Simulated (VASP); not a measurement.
# CaO (Fm-3m) in VASP: single point with HSE06

Aim: the single point of CaO with HSE06.

Everything below comes from runs of VASP 6.6.1. Logs are shortened: lines on timing, memory, paths and dates and some standing lists are left out, and cuts for length are marked.

**1. The cell of the first run**

The structure is cubic, space group Fm-3m (No. 225). The conventional cell has a = 4.831 Å, b = 4.831 Å, c = 4.831 Å, α = 90.00°, β = 90.00°, γ = 90.00°. Ca (site symmetry m-3m) has 6 O at 2.42 Å within 3.2 Å. Within 3.2 Å of O (site symmetry m-3m) lie 6 Ca at 2.42 Å.

**2. Single point, HSE06**

POSCAR

```
CaO
1.0
    3.4158420949      0.0000000000      0.0000000000
    0.0000000000      3.4158420949      0.0000000000
    0.0000000000      0.0000000000      4.8307302376
Ca O
2 2
Direct
    0.0000000000      0.0000000000      0.0000000000
    0.5000000000      0.5000000000      0.5000000000
    0.5000000000      0.5000000000      0.0000000000
    0.0000000000      0.0000000000      0.5000000000
```

INCAR.step1

```
SYSTEM = CaO
  PREC = Accurate
  ENCUT = 520
  EDIFF = 1E-5
  ISMEAR = 0
  SIGMA = 0.01
  LREAL = .False.
  LASPH = .True.
  NELM = 120
  ALGO = Normal
  ISIF = 2
  LWAVE = .True.
  GGA = PE
  NBANDS = 24
  GGA_COMPAT = .False.
```

INCAR.step2

```
SYSTEM = CaO
  PREC = Accurate
  ENCUT = 520
  EDIFF = 1E-6
  ISMEAR = 0
  SIGMA = 0.01
  LREAL = .False.
  LASPH = .True.
  NELM = 120
  ALGO = Normal
  ISIF = 2
  LWAVE = .False.
  LCHARG = .True.
  GGA = PE
  LHFCALC = .True.
  HFSCREEN = 0.2079
  PRECFOCK = Normal
  LELF = .True.
  LVHAR = .True.
  ISTART = 1
  NBANDS = 24
  GGA_COMPAT = .False.
```

KPOINTS

```
regular mesh
0
Gamma
  4 4 4
  0 0 0
```

Potentials or basis: VASP PAW PBE potentials, release 64 (Ca_sv, O).

Run with:

```console
$ cat potpaw_PBE.64/Ca_sv/POTCAR potpaw_PBE.64/O/POTCAR > POTCAR
$ cp INCAR.step1 INCAR
$ mpirun -np 1 vasp_std > vasp.out
$ cp INCAR.step2 INCAR
$ mpirun -np 1 vasp_std > vasp.out
```

OUTCAR:

```text
SYSTEM = CaO
   PREC = Accurate
   ENCUT = 520
   EDIFF = 1E-6
   ISMEAR = 0
   LREAL = .False.
   LASPH = .True.
   NELM = 120
   ISIF = 2
   GGA = PE
   LHFCALC = .True.
   HFSCREEN = 0.2079
   PRECFOCK = Normal
   ISTART = 1

 ion  position               nearest neighbor table
   1  0.000  0.000  0.000-   3 2.42   3 2.42   3 2.42   3 2.42   4 2.42   4 2.42
   2  0.500  0.500  0.500-   4 2.42   4 2.42   4 2.42   4 2.42   3 2.42   3 2.42
   3  0.500  0.500  0.000-   1 2.42   1 2.42   1 2.42   1 2.42   2 2.42   2 2.42
   4  0.000  0.000  0.500-   2 2.42   2 2.42   2 2.42   2 2.42   1 2.42   1 2.42

  LATTYP: Found a simple tetragonal cell.
 ALAT       =     3.4158420949
 C/A-ratio  =     1.4142135682

  Lattice vectors:

 A1 = (   3.4158420949,   0.0000000000,   0.0000000000)
 A2 = (   0.0000000000,   3.4158420949,   0.0000000000)
 A3 = (   0.0000000000,   0.0000000000,   4.8307302376)

Analysis of symmetry for initial positions (statically):
=====================================================================
 Subroutine PRICEL returns following result:

  LATTYP: Found a face centered cubic cell.
 ALAT       =     4.8307302276

  Lattice vectors:

 A1 = (  -1.7079210474,  -1.7079210474,  -2.4153651188)
 A2 = (   1.7079210474,  -1.7079210474,  -2.4153651188)
 A3 = (   0.0000000000,  -3.4158420949,   0.0000000000)

   2 primitive cells build up your supercell.

 Routine SETGRP: Setting up the symmetry group for a
 simple tetragonal supercell.

 Subroutine GETGRP returns: Found 16 space group operations
 (whereof 16 operations were pure point group operations)
 out of a pool of 16 trial point group operations.

The static configuration has the point symmetry D_4h.

Analysis of symmetry for dynamics (positions and initial velocities):
=====================================================================
 Subroutine PRICEL returns following result:

  LATTYP: Found a face centered cubic cell.
 ALAT       =     4.8307302276

  Lattice vectors:

 A1 = (  -1.7079210474,  -1.7079210474,  -2.4153651188)
 A2 = (   1.7079210474,  -1.7079210474,  -2.4153651188)
 A3 = (   0.0000000000,  -3.4158420949,   0.0000000000)

   2 primitive cells build up your supercell.

[... 103 lines left out ...]
   NSW    =      0    number of steps for IOM
   IBRION =     -1    ionic relax: 0-MD 1-quasi-New 2-CG
   NFREE  =      0    steps in history (QN), initial steepest desc. (CG)
   ISIF   =      2    stress and relaxation
   ISYM   =      3    0-nonsym 1-usesym 2-fastsym
   POTIM  = 0.5000    time-step for ionic-motion
   TEBEG  =    0.0;   TEEND  =   0.0 temperature during run
   PSTRESS=    0.0 pullay stress
   NELECT =      32.0000    total number of electrons
   NUPDOWN=      -1.0000    fix difference up-down
   EMIN   =  10.00;   EMAX   =-10.00  energy-range for DOS
   EFERMI =   0.00;   METHOD = LEGACY
   ISMEAR =     0;   SIGMA  =   0.01  broadening in eV -4-tet -1-fermi 0-gaus
   EFERMI_NEDOS =   21; number of points for ismear=-14 and -15
   IALGO  =     38    algorithm
   IMIX   =      1    mixing-type and parameters
     AMIX     =   0.40;   BMIX     =  1.00
     AMIX_MAG =   1.60;   BMIX_MAG =  1.00
  volume/ion in A,a.u.               =      14.09        95.09
  Fermi-wavevector in a.u.,A,eV,Ry     =   1.355570  2.561656 25.001668  1.837571
  Thomas-Fermi vector in A             =   2.482647
   LORBIT       =      0    0 simple, 1 ext, 2 COOP (PROOUT), +10 PAW based schemes
   GGA     = PE    functional components
   LHFCALC =     T    Hartree Fock is set to
   PRECFOCK=normal    Normal, Fast or Accurate (Low or Medium for compatibility)
   ENCUT4O =  -1.0   cutoff for four orbital integrals eV
   NKREDX  =     1    reduce k-point grid by
   NKREDY  =     1    reduce k-point grid by
   NKREDZ  =     1    reduce k-point grid by
   AEXX    =    0.2500 exact exchange contribution
   HFSCREEN=    0.2079 screening length (either q_TF or 0.3 A-1)
   HFSCREENC=   0.2079 screening length for correlation (either q_TF or 0.3 A-1)
   ENCUTFOCK=  -1.0 apply spherical cutoff to Coloumb kernel
   IVDW    =     0    specifies the selected vdW correction
   LEPSILON=     F    determine dielectric tensor
   LRPA    =     F    only Hartree local field effects (RPA)
 non-spin polarized calculation
 Gauss-broadening in eV      SIGMA  =   0.01
  energy-cutoff  :      520.00
  volume of cell :       56.36
 maximum number of plane-waves:      1550
 NGX is ok and might be reduce to    28

 number of electron      31.9999982 magnetization

 Free energy of the ion-electron system (eV)
  ---------------------------------------------------
  ext. energy  EPLUGINS =         0.00000000
  ---------------------------------------------------
  free energy    TOTEN  =       -29.75188393 eV

  energy without entropy =      -29.75188393  energy(sigma->0) =      -29.75188393

 E-fermi :   1.3671     XC(G=0):  -8.5581

 val. band max:        1.2115514434   @ k =   0.0000   0.0000   0.0000
 cond. band min:       6.5054106539   @ k =   0.5000   0.5000   0.0000
 fundamental gap:      5.2938592105
 Fermi energy:         1.3671121589

 k-point     1 :       0.0000    0.0000    0.0000
  band No.  band energies     occupation
      1     -39.0465      2.00000
      2     -38.9176      2.00000
      3     -18.9499      2.00000
      4     -18.5752      2.00000
      5     -18.5752      2.00000
      6     -18.3468      2.00000
[... 475 lines left out ...]
     23      13.0385      0.00000
     24      13.0385      0.00000

------------------------ aborting loop because EDIFF is reached ----------------------------------------

  FORCE on cell =-STRESS in cart. coord.  units (eV):
  Direction    XX          YY          ZZ          XY          YZ          ZX
  --------------------------------------------------------------------------------------
  -------------------------------------------------------------------------------------
  Total       -0.5454554     -0.5454554     -0.5491584      0.0000000      0.0000000      0.0000000
  in kB      -15.5046332    -15.5046332    -15.6098918      0.0000000      0.0000000      0.0000000
  external PRESSURE =     -15.5397194 kB  Pullay stress =       0.0000000 kB

 VOLUME and BASIS-vectors are now :
 -----------------------------------------------------------------------------
  energy-cutoff  :      520.00
  volume of cell :       56.36
      direct lattice vectors                 reciprocal lattice vectors
     3.415842095  0.000000000  0.000000000     0.292753579  0.000000000  0.000000000
     0.000000000  3.415842095  0.000000000     0.000000000  0.292753579  0.000000000
     0.000000000  0.000000000  4.830730238     0.000000000  0.000000000  0.207008040

 POSITION                                       TOTAL-FORCE (eV/Angst)
 -----------------------------------------------------------------------------------
      0.00000      0.00000      0.00000        -0.000000     -0.000000     -0.000000
      1.70792      1.70792      2.41537        -0.000000     -0.000000      0.000000
      1.70792      1.70792      0.00000        -0.000000     -0.000000      0.000000
      0.00000      0.00000      2.41537         0.000000      0.000000      0.000000
 -----------------------------------------------------------------------------------
    total drift:                                0.000000     -0.000002      0.000001

  FREE ENERGIE OF THE ION-ELECTRON SYSTEM (eV)
  ---------------------------------------------------
  free  energy   TOTEN  =       -29.7518839284 eV

  energy  without entropy=      -29.7518839284  energy(sigma->0) =      -29.75188393
```

Wall time 80 min (1 thread of Intel Xeon 8259CL, shared host); peak memory 0.3 GiB.

Results:

```yaml
Free_energy: -29.7519 eV
Pressure: -1.6 GPa
Band_gap_on_the_k_mesh: 5.29 eV
```

Caveat: the k points lie up to 0.46 Å⁻¹ apart; the PAW data sets were made with another functional, which shifts forces and pressure a little. A k mesh can miss the band edges.
